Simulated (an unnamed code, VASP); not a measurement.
**BAs: VASP beside the unnamed code**

The input POSCAR:

```
BAs
1.0
    3.3657095623      0.0000000000      0.0000000000
   -1.6828547811      2.9147899827      0.0000000000
    0.0000000000      0.0000000000     24.6000000000
B As
1 1
Direct
    0.3333333333      0.6666666667      0.3333307616
    0.6666666667      0.3333333333      0.3333359051
```

INCAR.step1

```
SYSTEM = BAs
PREC     = Accurate       ! precision mode
ENCUT    = 460            ! plane-wave cutoff, eV
ISMEAR   = 0              ! smearing method
SIGMA    = 0.001          ! smearing width, eV
LREAL    = .False.        ! projectors in reciprocal space
LASPH    = .True.         ! aspherical terms in the spheres
NELM     = 120            ! most SCF steps
LDIPOL   = .True.       
IDIPOL   = 3            
DIPOL    = 0.5 0.5 0.333
NBANDS   = 11             ! bands
GGA      = PE             ! functional
ALGO     = Normal         ! electronic algorithm
EDIFF    = 1E-5           ! SCF threshold, eV
LWAVE    = .True.         ! write WAVECAR
LCHARG   = .False.        ! write CHGCAR
GGA_COMPAT= .False.      
NELMDL   = -8
```

Contents of INCAR.step2:

```
SYSTEM = BAs
PREC     = Accurate       ! precision mode
ENCUT    = 460            ! plane-wave cutoff, eV
EDIFF    = 1E-6           ! SCF threshold, eV
ISMEAR   = 0              ! smearing method
SIGMA    = 0.001          ! smearing width, eV
LREAL    = .False.        ! projectors in reciprocal space
LASPH    = .True.         ! aspherical terms in the spheres
NELM     = 120            ! most SCF steps
ALGO     = Normal         ! electronic algorithm
ISIF     = 2              ! what is computed and relaxed
LWAVE    = .False.        ! write WAVECAR
LCHARG   = .False.        ! write CHGCAR
LDIPOL   = .True.       
IDIPOL   = 3            
DIPOL    = 0.5 0.5 0.333
METAGGA  = R2SCAN         ! meta-GGA
LMIXTAU  = .True.       
NBANDS   = 11             ! bands
ISTART   = 1            
GGA_COMPAT= .False.
```

The input KPOINTS:

```
Automatic mesh
0
Gamma
  6 6 1
  0 0 0
```

Input for the unnamed code:

```yaml
crystal:
  lattice:
    - [3.3657095623, 0.0, 0.0]
    - [-1.6828547811, 2.9147899827, 0.0]
    - [0.0, 0.0, 24.6]
  atoms:
    - { symbol: B, position: [0.3333333333, 0.6666666667, 0.3333307616] }
    - { symbol: As, position: [0.6666666667, 0.3333333333, 0.3333359051] }
  periodic: [true, true, false]
kpoints:
  mp_grid: { grid: [6, 6, 1] }
hamiltonian:
  xc: r2scan
scf:
  occupations: { method: gaussian, width: 0.001 }
  n_extra_bands: 4
output:
  forces: true
  stress: true
  eigenvalues: true
```

Alike in both runs: task single point; functional r2SCAN; k mesh 6 × 6 × 1; occupations gaussian, width 0.001 eV; no spin polarisation.

```csv
,VASP,unnamed code
version,VASP 6.6.1,unnamed code
potentials or method,"VASP PAW PBE potentials, release 64 (B, As)",plane waves
plane-wave cutoff (eV),460,500
valence electrons in the cell,8,18
```

```tsv
	VASP	unnamed code	unnamed code less VASP
gap on the k mesh at the Fermi level (eV)	0.97	0.97	-0.003
```

VASP's potentials were made for PBE, not for r2SCAN. VASP's potentials hold 8 valence electrons a cell and the unnamed code's 18, so a difference there can come from the potentials and not from the codes. The unnamed code's warnings: structure snapped to symmetry.

Run times:

|  | VASP | unnamed code |
| --- | --- | --- |
| wall time | not given | 2.7 s |
| run on | 1 core | 4 threads |
| processor | Intel Xeon Platinum 8375C (Ice Lake) | Arm Neoverse V1 |
| launch command | `mpirun -np 1 vasp_std > vasp.out` | `dft run input.yaml --threads 4 --pin off --max-ram 4608MiB --backend cpu --events-out ev --progress --plain --runs-dir out` |

Each time is that of a single run on a host shared with other jobs, which can slow it. A time includes anything else that the run computed. The unnamed code was a development build.
